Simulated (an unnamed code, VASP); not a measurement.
LuGaN2: VASP beside the unnamed code

POSCAR

```
LuGaN2
1.0
    1.5762062140      0.9100230820      4.9635634811
   -1.5762062140      0.9100230820      4.9635634811
    0.0000000000     -1.8200461639      4.9635634811
Ga Lu N
1 1 2
Direct
    1.0000000000      0.0000000000      0.0000000000
    0.5000000000      0.5000000000      0.5000000000
    0.2563826369      0.2563826369      0.2563826369
    0.7436173631      0.7436173631      0.7436173631
```

File INCAR.step1:

```
  PREC = Accurate
  ENCUT = 520
  ISMEAR = 0
  SIGMA = 0.01
  LREAL = False
  LASPH = True
  NELM = 60
  NBANDS = 32
  GGA = PE
  ALGO = Normal
  EDIFF = 1E-4
  LWAVE = True
  LCHARG = False
```

File INCAR.step2:

```
  PREC = Accurate
  ENCUT = 520
  EDIFF = 1E-6
  ISMEAR = 0
  SIGMA = 0.01
  LREAL = False
  LASPH = True
  NELM = 60
  ALGO = Normal
  ISIF = 2
  LWAVE = False
  LCHARG = True
  METAGGA = R2SCAN
  LMIXTAU = True
  LELF = True
  LVHAR = True
  NBANDS = 32
  ISTART = 1
```

File KPOINTS:

```
Automatic mesh
0
Gamma
  8 8 8
```

Input for the unnamed code:

```yaml
crystal:
  lattice:
    - [1.576206214, 0.910023082, 4.9635634811]
    - [-1.576206214, 0.910023082, 4.9635634811]
    - [0.0, -1.8200461639, 4.9635634811]
  atoms:
    - { symbol: Ga, position: [1.0, 0.0, 0.0] }
    - { symbol: Lu, position: [0.5, 0.5, 0.5] }
    - { symbol: "N", position: [0.2563826369, 0.2563826369, 0.2563826369] }
    - { symbol: "N", position: [0.7436173631, 0.7436173631, 0.7436173631] }
kpoints:
  mp_grid: { grid: [8, 8, 8] }
hamiltonian:
  xc: r2scan
scf:
  occupations: { method: fixed }
  n_extra_bands: 5
output:
  forces: true
  stress: true
  eigenvalues: true
```

Alike in both runs: task single point; functional r2SCAN; k mesh 8 × 8 × 8; no spin polarisation.

|  | VASP | unnamed code |
| --- | --- | --- |
| version | VASP 6.6.1 | unnamed code |
| potentials or method | VASP PAW PBE potentials, release 64 (Ga_d, Lu, N) | plane waves, PAW |
| plane-wave cutoff (eV) | 520 | 500 |
| occupations | gaussian, width 0.01 eV | fixed |
| valence electrons in the cell | 48 | 48 |

The unnamed code gave:

* gap on the k mesh at the Fermi level (eV): 1.76
* pressure (GPa): 14.6
* traceless stress, the component that is largest in VASP (GPa): -0.37
* rms of the force components (eV/Å): 0.081

Question: What did VASP give for the same quantities?

Answer: gap on the k mesh at the Fermi level (eV): 1.79; pressure (GPa): 16.5; traceless stress, the component that is largest in VASP (GPa): -0.51; rms of the force components (eV/Å): 0.113.

VASP's potentials were made for PBE, not for r2SCAN. Atom by atom the forces differ by 0.032 eV/Å (rms over components).

Neither program's run includes spin-orbit coupling.

Time and hardware:

|  | VASP | unnamed code |
| --- | --- | --- |
| wall time | not given | 5.4 s |
| run on | 1 core | 2 threads |
| processor | Intel Xeon 6975P-C (Granite Rapids) | Arm Neoverse V2 |
| launch command | `mpirun -np 1 vasp_std > vasp.out` | `dft run input.yaml --threads 2 --pin off --max-ram 2764MiB --backend cpu --events-out ev --progress --plain --runs-dir out` |

Each time is that of a single run on a shared host, so it is rough. A time includes anything else that the run computed. The unnamed code was a development build.
